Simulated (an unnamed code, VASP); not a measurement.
In2Bi: VASP beside the unnamed code

```
CELL_PARAMETERS angstrom
5.61230 0.00000 0.00000
-2.80615 4.86040 0.00000
0.00000 0.00000 3.30841
ATOMIC_POSITIONS crystal
In 0.66667 0.33333 0.50000
In 0.33333 0.66667 0.50000
Bi 0.00000 0.00000 0.00000
```

Alike in both runs: task single point; functional PBEsol; k mesh 7 × 7 × 10; occupations fermi-dirac, width 0.05 eV; no spin polarisation.

|  | VASP | unnamed code |
| --- | --- | --- |
| version | VASP 6.6.1 | unnamed code |
| potentials or method | VASP PAW PBE potentials, release 64 (In_d, Bi_d), cutoff 520 eV | all-electron LAPW, scalar-relativistic |

VASP gave:

```
pressure (GPa)                                                : -2.8
traceless stress, the component that is largest in VASP (GPa) : 1.64
```

Task: Estimate the unnamed code's values.

Result: Pressure (GPa): -2.8; traceless stress, the component that is largest in VASP (GPa): 1.65.

VASP's potentials were made for PBE, not for PBEsol. The unnamed code ran all-electron here, and VASP with PAW potentials.

Spin-orbit coupling is off throughout.
